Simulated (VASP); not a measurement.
# AlCo (Pm) in VASP: single point with PBE

Aim: the single point of AlCo with PBE.

All numbers are computed with VASP 6.6.1; they aren't measurements. Logs are shortened: lines on timing, memory, paths and dates and some standing lists are left out, and cuts for length are marked.

## 1. The cell of the first run

Symmetry: Pm, No. 6, monoclinic system. Conventional cell: a = 2.852 Å, b = 2.852 Å, c = 8.631 Å, α = 90.00°, β = 97.59°, γ = 90.00°. Al (site symmetry m) has 8 Co at 2.47 Å and 7 Al at 2.85 to 3.33 Å within 3.4 Å. Within 3.3 Å of Al (site symmetry m) lie 8 Co at 2.47 Å and 6 Al at 2.85 Å. Al (site symmetry m) has 6 Co at 2.04 to 2.47 Å within 2.7 Å. Co (site symmetry m) has 6 Al at 2.04 to 2.47 Å within 2.7 Å. Co (site symmetry m) has 8 Al at 2.47 Å and 6 Co at 2.85 Å within 3.3 Å. Co (site symmetry m) has 8 Al at 2.47 Å and 7 Co at 2.85 to 3.33 Å within 3.4 Å.

## 2. Single point, PBE (the part above a cut slid along it)

The input, INCAR:

```
SYSTEM = AlCo
PREC     = Accurate       ! precision mode
ENCUT    = 520            ! plane-wave cutoff, eV
EDIFF    = 1E-6           ! SCF threshold, eV
ISMEAR   = 0              ! smearing method
SIGMA    = 0.15           ! smearing width, eV
LREAL    = .FALSE.        ! projectors in reciprocal space
LASPH    = .TRUE.         ! aspherical terms in the spheres
NELM     = 100            ! most SCF steps
ALGO     = Fast           ! electronic algorithm
ISIF     = 2              ! what is computed and relaxed
LWAVE    = .FALSE.        ! write WAVECAR
LCHARG   = .FALSE.        ! write CHGCAR
GGA      = PE             ! functional
NBANDS   = 27             ! bands
```

The input, KPOINTS:

```
Automatic mesh
0
G
  21 21 7
  0 0 0
```

The input, POSCAR:

```
AlCo
1.0
    0.0000000000     -2.8519024102      0.0000000000
    0.0000000000      0.0000000000     -2.8519024102
    8.5557072306     -1.1407609641      0.0000000000
Al Co
3 3
Direct
    0.9000066667      1.0000000000      0.2499833333
    0.7666733333      1.0000000000      0.5833166667
    0.6333400000      1.0000000000      0.9166500000
    0.4666733333      0.5000000000      0.0833166667
    0.3333400000      0.5000000000      0.4166500000
    0.2000066667      0.5000000000      0.7499833333
```

Potentials or basis: VASP PAW PBE potentials, release 64 (Al, Co).

The run is started by

```console
> cat potpaw_PBE.64/Al/POTCAR potpaw_PBE.64/Co/POTCAR > POTCAR
> mpirun -np 1 vasp_std > vasp.out
```

OUTCAR:

```text
SYSTEM = AlCo
   PREC = Accurate
   ENCUT = 520
   EDIFF = 1E-6
   ISMEAR = 0
   LREAL = .FALSE.
   LASPH = .TRUE.
   NELM = 100
   ISIF = 2
   GGA = PE

 ion  position               nearest neighbor table
   1  0.900  0.000  0.250-   4 2.47   4 2.47   4 2.47   4 2.47   5 2.47   5 2.47   5 2.47   5 2.47
                             2 2.85   3 3.07   3 3.33
   2  0.767  0.000  0.583-   6 2.47   6 2.47   6 2.47   6 2.47   5 2.47   5 2.47   5 2.47   5 2.47
                             3 2.85   1 2.85
   3  0.633  0.000  0.917-   4 2.04   4 2.04   6 2.47   6 2.47   6 2.47   6 2.47   2 2.85   1 3.07
                             1 3.33
   4  0.467  0.500  0.083-   3 2.04   3 2.04   1 2.47   1 2.47   1 2.47   1 2.47   5 2.85   6 3.07

   5  0.333  0.500  0.417-   1 2.47   1 2.47   2 2.47   2 2.47   1 2.47   1 2.47   2 2.47   2 2.47
                             4 2.85   6 2.85
   6  0.200  0.500  0.750-   2 2.47   2 2.47   2 2.47   2 2.47   3 2.47   3 2.47   3 2.47   3 2.47
                             5 2.85   4 3.07

  LATTYP: Found a simple monoclinic cell.
 ALAT       =     2.8519024102
 B/A-ratio  =     1.0000000000
 C/A-ratio  =     3.0265491901
 COS(beta)  =    -0.1321637201

  Lattice vectors:

 A1 = (   0.0000000000,  -2.8519024102,   0.0000000000)
 A2 = (   0.0000000000,   0.0000000000,   2.8519024102)
 A3 = (  -8.5557072306,   1.1407609641,   0.0000000000)

Analysis of symmetry for initial positions (statically):
=====================================================================
 Subroutine PRICEL returns:
 Original cell was already a primitive cell.

 Routine SETGRP: Setting up the symmetry group for a
 simple monoclinic supercell.

 Subroutine GETGRP returns: Found  2 space group operations
 (whereof  2 operations were pure point group operations)
 out of a pool of  4 trial point group operations.

The static configuration has the point symmetry C_1h.

Analysis of symmetry for dynamics (positions and initial velocities):
=====================================================================
 Subroutine PRICEL returns:
 Original cell was already a primitive cell.

 Routine SETGRP: Setting up the symmetry group for a
 simple monoclinic supercell.

 Subroutine GETGRP returns: Found  2 space group operations
 (whereof  2 operations were pure point group operations)
 out of a pool of  4 trial point group operations.

The dynamic configuration has the point symmetry C_1h.

 Subroutine INISYM returns: Found  2 space group operations
 (whereof  2 operations are pure point group operations),
 and found     1 'primitive' translations

----------------------------------------------------------------------------------------

                                     Primitive cell

  volume of cell :      69.5865

  direct lattice vectors                    reciprocal lattice vectors
     0.000000000 -2.851902410  0.000000000    -0.046752418 -0.350643134  0.000000000
     0.000000000  0.000000000 -2.851902410     0.000000000  0.000000000 -0.350643134
     8.555707231 -1.140760964  0.000000000     0.116881045  0.000000000  0.000000000

  length of vectors
     2.851902410  2.851902410  8.631422930     0.353746231  0.350643134  0.116881045

  position of ions in fractional coordinates (direct lattice)
     0.900006667  0.000000000  0.249983333
     0.766673333  0.000000000  0.583316667
     0.633340000  0.000000000  0.916650000
     0.466673333  0.500000000  0.083316667
     0.333340000  0.500000000  0.416650000
     0.200006667  0.500000000  0.749983333

  ion indices of the primitive-cell ions
   primitive index   ion index
                 1           1
                 2           2
                 3           3
                 4           4
                 5           5
                 6           6

----------------------------------------------------------------------------------------

 KPOINTS: Automatic mesh

Automatic generation of k-mesh.
 Grid dimensions read from file:
 generate k-points for:   21   21    7

 Generating k-lattice:

  Cartesian coordinates                     Fractional coordinates (reciprocal lattice)
    -0.002226306 -0.016697292  0.000000000     0.047619048  0.000000000 -0.000000000
     0.000000000  0.000000000 -0.016697292     0.000000000  0.047619048  0.000000000
     0.016697292  0.000000000  0.000000000     0.000000000  0.000000000  0.142857143

  Length of vectors
     0.016845059  0.016697292  0.016697292

  Shift w.r.t. Gamma in fractional coordinates (k-lattice)
     0.000000000  0.000000000  0.000000000

 Subroutine IBZKPT returns following result:
 ===========================================

 Found    814 irreducible k-points:

 Following reciprocal coordinates:
            Coordinates               Weight
  0.000000  0.000000  0.000000      1.000000
  0.047619  0.000000  0.000000      2.000000
  0.095238  0.000000  0.000000      2.000000
  0.142857  0.000000  0.000000      2.000000
  0.190476  0.000000  0.000000      2.000000
  0.238095  0.000000  0.000000      2.000000
[... 16 lines left out ...]
  0.000000  0.095238  0.000000      2.000000
  0.047619  0.095238  0.000000      4.000000
 [... further k-points ...]
   k-points           NKPTS =    814   k-points in BZ     NKDIM =    814   number of bands    NBANDS=     27
   number of dos      NEDOS =    301   number of ions     NIONS =      6
   total plane-waves  NPLWV =  36864
   dimension x,y,z NGX =    24 NGY =   24 NGZ =   64
   dimension x,y,z NGXF=    48 NGYF=   48 NGZF=  128
   ions per type =               3   3
   NGX,Y,Z   is equivalent  to a cutoff of  13.99, 13.99, 12.33 a.u.
   NGXF,Y,Z  is equivalent  to a cutoff of  27.98, 27.98, 24.65 a.u.
 SYSTEM =  AlCo
   PREC   = accura    normal or accurate (medium, high low for compatibility)
   ISTART =      0    job   : 0-new  1-cont  2-samecut
   ICHARG =      2    charge: 1-file 2-atom 10-const
   ISPIN  =      1    spin polarized calculation?
   LNONCOLLINEAR =      F non collinear calculations
   LSORBIT =      F    spin-orbit coupling
   LASPH  =      T    aspherical Exc in radial PAW
   ENCUT  =  520.0 eV  38.22 Ry    6.18 a.u.   5.30  5.30 16.05*2*pi/ulx,y,z
   NELM   =    100;   NELMIN=  2; NELMDL= -5     # of ELM steps
   EDIFF  = 0.1E-05   stopping-criterion for ELM
   LREAL  =      F    real-space projection
   EDIFFG = 0.1E-04   stopping-criterion for IOM
   NSW    =      0    number of steps for IOM
   IBRION =     -1    ionic relax: 0-MD 1-quasi-New 2-CG
   NFREE  =      0    steps in history (QN), initial steepest desc. (CG)
   ISIF   =      2    stress and relaxation
   ISYM   =      2    0-nonsym 1-usesym 2-fastsym
   POTIM  = 0.5000    time-step for ionic-motion
   TEBEG  =    0.0;   TEEND  =   0.0 temperature during run
   PSTRESS=    0.0 pullay stress
   NELECT =      36.0000    total number of electrons
   NUPDOWN=      -1.0000    fix difference up-down
   EMIN   =  10.00;   EMAX   =-10.00  energy-range for DOS
   EFERMI =   0.00;   METHOD = LEGACY
   ISMEAR =     0;   SIGMA  =   0.15  broadening in eV -4-tet -1-fermi 0-gaus
   EFERMI_NEDOS =   21; number of points for ismear=-14 and -15
   IALGO  =     68    algorithm
   IMIX   =      4    mixing-type and parameters
     AMIX     =   0.40;   BMIX     =  1.00
     AMIX_MAG =   1.60;   BMIX_MAG =  1.00
  volume/ion in A,a.u.               =      11.60        78.27
  Fermi-wavevector in a.u.,A,eV,Ry     =   1.314218  2.483511 23.499543  1.727168
  Thomas-Fermi vector in A             =   2.444486
   LORBIT       =      0    0 simple, 1 ext, 2 COOP (PROOUT), +10 PAW based schemes
   GGA     = PE    functional components
   LHFCALC =     F    Hartree Fock is set to
   AEXX    =    0.0000 exact exchange contribution
   IVDW    =     0    specifies the selected vdW correction
   LEPSILON=     F    determine dielectric tensor
   LRPA    =     F    only Hartree local field effects (RPA)
 non-spin polarized calculation
 RMM-DIIS sequential band-by-band and
 Gauss-broadening in eV      SIGMA  =   0.15
  energy-cutoff  :      520.00
  volume of cell :       69.59
 maximum number of plane-waves:      1895
 NGX is ok and might be reduce to    24
   NGX = 11   NGY = 11   NGZ = 33

 number of electron      35.9999999 magnetization

 Free energy of the ion-electron system (eV)
  ---------------------------------------------------
  ext. energy  EPLUGINS =         0.00000000
  ---------------------------------------------------
  free energy    TOTEN  =       -34.06163259 eV

  energy without entropy =      -34.02670194  energy(sigma->0) =      -34.04416727

 E-fermi :  10.4399     XC(G=0): -12.2241

 val. band max:       10.4383091033   @ k =  -0.4762   0.3810   0.1429
 cond. band min:      10.4404140890   @ k =  -0.2857   0.0952   0.4286
 fundamental gap:      0.0021049857
 Fermi energy:        10.4398928301

 k-point     1 :       0.0000    0.0000    0.0000
  band No.  band energies     occupation
      1      -0.4970      2.00000
      2       1.4871      2.00000
      3       1.6263      2.00000
      4       6.2363      2.00000
      5       6.3600      2.00000
      6       7.4183      2.00000
[... 19 lines left out ...]
     26      19.0165      0.00000
     27      19.1936      0.00000

 k-point     2 :       0.0476    0.0000    0.0000
  band No.  band energies     occupation
      1      -0.4536      2.00000
      2       1.4939      2.00000
      3       1.6988      2.00000
      4       6.2206      2.00000
      5       6.4142      2.00000
      6       7.4304      2.00000
[... 19 lines left out ...]
     26      18.9897      0.00000
     27      19.2986      0.00000

 k-point     3 :       0.0952    0.0000    0.0000
  band No.  band energies     occupation
      1      -0.3235      2.00000
      2       1.5500      2.00000
      3       1.8795      2.00000
      4       6.2159      2.00000
      5       6.5309      2.00000
      6       7.4658      2.00000
[... 19 lines left out ...]
     26      19.0750      0.00000
     27      19.4988      0.00000

 k-point     4 :       0.1429    0.0000    0.0000
  band No.  band energies     occupation
      1      -0.1079      2.00000
      2       1.6780      2.00000
      3       2.1421      2.00000
      4       6.2455      2.00000
      5       6.6766      2.00000
      6       7.5196      2.00000
[... 19 lines left out ...]
     26      19.0327      0.00000
     27      19.2590      0.00000

 k-point     5 :       0.1905    0.0000    0.0000
  band No.  band energies     occupation
      1       0.1914      2.00000
      2       1.8812      2.00000
      3       2.4774      2.00000
      4       6.3090      2.00000
      5       6.8329      2.00000
      6       7.5147      2.00000
[... 19 lines left out ...]
     26      18.1733      0.00000
     27      19.5016      0.00000

 k-point     6 :       0.2381    0.0000    0.0000
  band No.  band energies     occupation
      1       0.5720      2.00000
      2       2.1578      2.00000
      3       2.8771      2.00000
      4       6.3978      2.00000
      5       6.9766      2.00000
      6       7.3127      2.00000
[... 444 lines left out ...]
      1       2.8479      2.00000
      2       3.9075      2.00000
      3       4.7543      2.00000
      4       5.1447      2.00000
      5       5.9432      2.00000
      6       6.5214      2.00000
[... 19 lines left out ...]
     26      18.6981      0.00000
     27      19.9215      0.00000

 k-point    22 :       0.4762    0.0476   -0.0000
  band No.  band energies     occupation
      1       3.5241      2.00000
      2       4.2139      2.00000
      3       4.5622      2.00000
      4       4.9177      2.00000
      5       5.7112      2.00000
      6       6.3034      2.00000
[... 19 lines left out ...]
     26      18.7763      0.00000
     27      20.5323      0.00000

 k-point    23 :       0.0000    0.0952    0.0000
  band No.  band energies     occupation
      1      -0.3249      2.00000
      2       1.6442      2.00000
      3       1.7842      2.00000
      4       6.3405      2.00000
      5       6.4445      2.00000
      6       7.4165      2.00000
[... 19 lines left out ...]
     26      17.6919      0.00000
     27      19.4170      0.00000

 k-point    24 :       0.0476    0.0952    0.0000
  band No.  band energies     occupation
      1      -0.2817      2.00000
      2       1.6513      2.00000
      3       1.8557      2.00000
      4       6.3222      2.00000
      5       6.5006      2.00000
      6       7.4292      2.00000
[... 19 lines left out ...]
     26      17.5896      0.00000
     27      19.7507      0.00000

 [... further k-points ...]

------------------------ aborting loop because EDIFF is reached ----------------------------------------

  FORCE on cell =-STRESS in cart. coord.  units (eV):
  Direction    XX          YY          ZZ          XY          YZ          ZX
  --------------------------------------------------------------------------------------
  -------------------------------------------------------------------------------------
  Total        6.7122362      0.1700639      6.4650150      2.6246127      0.0000000      0.0000000
  in kB      154.5441525      3.9155925    148.8520724     60.4297198      0.0000000      0.0000000
  external PRESSURE =     102.4372725 kB  Pullay stress =       0.0000000 kB

 VOLUME and BASIS-vectors are now :
 -----------------------------------------------------------------------------
  energy-cutoff  :      520.00
  volume of cell :       69.59
      direct lattice vectors                 reciprocal lattice vectors
     0.000000000 -2.851902410  0.000000000    -0.046752418 -0.350643134  0.000000000
     0.000000000  0.000000000 -2.851902410     0.000000000  0.000000000 -0.350643134
     8.555707231 -1.140760964  0.000000000     0.116881045  0.000000000  0.000000000

 POSITION                                       TOTAL-FORCE (eV/Angst)
 -----------------------------------------------------------------------------------
      2.13878     -2.85190      0.00000        -0.281787      0.062177      0.000000
      4.99069     -2.85190      0.00000         0.044528     -0.005928      0.000000
      7.84259     -2.85190      0.00000        -4.854165     -1.456181      0.000000
      0.71283     -1.42595     -1.42595         4.829547      1.563456      0.000000
      3.56474     -1.42595     -1.42595         0.039317      0.008069      0.000000
      6.41664     -1.42595     -1.42595         0.222560     -0.171593      0.000000
 -----------------------------------------------------------------------------------
    total drift:                               -0.000070     -0.000288      0.000000

  FREE ENERGIE OF THE ION-ELECTRON SYSTEM (eV)
  ---------------------------------------------------
  free  energy   TOTEN  =       -34.0616325895 eV

  energy  without entropy=      -34.0267019441  energy(sigma->0) =      -34.04416727
```

Wall time 39 min (1 thread of Oxide Virtual Turin-like, shared host); peak memory 1.1 GiB.

Results:

- Free energy: -34.0616 eV
- Pressure: 10.2 GPa
- Largest force: 5.076 eV/Å
- Band gap on the k mesh: zero (bands 18 and 19 overlap by 0.69 eV)

Forces in eV/Å, atoms in the order of the input:
```
Al  -0.282  0.062  0.000
Al   0.045 -0.006  0.000
Al  -4.854 -1.456  0.000
Co   4.830  1.563  0.000
Co   0.039  0.008  0.000
Co   0.223 -0.172  0.000
```

Stress tensor (GPa, compression positive):
```
15.45  6.04  0.00
 6.04  0.39  0.00
 0.00  0.00 14.89
```

Caveat: the cell differs from its parent crystal (the part above a cut slid along it); the stress differs along the axes, from 0 to 15 GPa; the run has no spin polarisation; forces of over 1 eV/Å act on the atoms, so gaps and moduli don't describe the material at rest.
